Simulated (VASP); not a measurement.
Here is a VASP 6.6.1 calculation.

The input INCAR:

```
SYSTEM = Al24SiCl2
  PREC = Accurate
  ENCUT = 520
  EDIFF = 1E-7
  ISMEAR = 0
  SIGMA = 0.1
  LREAL = Auto
  LASPH = .True.
  NELM = 100
  ALGO = Normal
  ISIF = 2
  LWAVE = .False.
  LCHARG = .False.
  GGA = PE
  NBANDS = 64
```

KPOINTS

```
Automatic mesh
0
Gamma
  3 2 1
  0 0 0
```

File POSCAR:

```
Al24SiCl2
1.0
    5.7275650000      0.0000000000      0.0000000000
    0.0000000000      8.5913470000      0.0000000000
    0.0000000000      0.0000000000     18.0750000000
Al Si Cl
24 1 2
Direct
    0.2499999564      0.1666666473      0.0553250346
    0.7500000436      0.1666666473      0.0553250346
    0.2499999564      0.5000000582      0.0553250346
    0.7500000436      0.5000000582      0.0553250346
    0.2499999564      0.8333333527      0.0553250346
    0.7500000436      0.8333333527      0.0553250346
    0.0009403647     -0.0004839753      0.1650061411
    0.5022671938      0.0002990218      0.1659093776
    0.0048364357      0.3285774629      0.1678617981
    0.5069196072      0.3311282852      0.1684806639
    0.0080061946      0.6623153505      0.1652687137
    0.5053355134      0.6625801519      0.1653224343
    0.2755046865      0.1560915884      0.2835969018
    0.7792534873      0.1583953017      0.2856264454
    0.2534337018      0.4902572321      0.2844211342
    0.7651763009      0.4939473403      0.2812037621
    0.2645876564      0.8275212257      0.2786017704
    0.7659127395      0.8251808477      0.2738752420
    0.0282654147     -0.0159546576      0.3924134440
    0.5442525750     -0.0232347733      0.3897617704
    0.0287521835      0.3181620996      0.3954933333
    0.5232948033      0.3259178101      0.3877318949
    0.0022852643      0.6638468915      0.3906652282
    0.5073393318      0.6609916932      0.3856265560
    0.3069480661      0.1428275450      0.4737886030
   -0.0414722487      0.4858067076      0.4972900138
    0.3352087667      0.1402173606      0.5891441770
```

Potentials or basis: VASP PAW PBE potentials, release 64 (Al, Si, Cl).

Run with:

```console
$ cat potpaw_PBE.64/Al/POTCAR potpaw_PBE.64/Si/POTCAR potpaw_PBE.64/Cl/POTCAR > POTCAR
$ mpirun -np 1 vasp_std > vasp.out
```

Problem. What does it give for the largest force?

Solution. 0.267 eV/Å.

Problem. Predict the band gap on the k mesh.

Solution. Zero (bands 45 and 46 overlap by 0.40 eV).

Forces on the atoms (eV/Å):
```
Al  -0.032  0.096  0.032
Al   0.047  0.066  0.057
Al   0.022 -0.107  0.088
Al   0.035 -0.161  0.047
Al   0.003 -0.031 -0.001
Al   0.054  0.055 -0.063
Al   0.000 -0.002 -0.004
Al  -0.002 -0.002 -0.001
Al  -0.006  0.000 -0.003
Al  -0.008 -0.002  0.002
Al   0.001 -0.004  0.004
Al  -0.003 -0.002  0.000
Al  -0.017 -0.013 -0.010
Al  -0.016 -0.016 -0.017
Al  -0.013 -0.011  0.004
Al  -0.002 -0.001 -0.009
Al  -0.001 -0.014 -0.007
Al  -0.001 -0.005 -0.010
Al  -0.021 -0.012 -0.006
Al  -0.026 -0.006 -0.007
Al  -0.031 -0.008  0.001
Al  -0.018 -0.013 -0.028
Al  -0.015 -0.018  0.011
Al  -0.015 -0.012 -0.011
Si  -0.030 -0.008  0.032
Cl   0.146  0.219 -0.047
Cl  -0.049  0.012 -0.053
```

Caveat: the k points lie up to 0.37 Å⁻¹ apart; there is no dipole correction, which matters where the two faces differ.

Cost: a run of the PBE single point behind this (27 atoms in its input) needed 9.6 min of wall time on one MPI rank of Intel Xeon Platinum 8488C (Sapphire Rapids). The host was shared with other jobs.
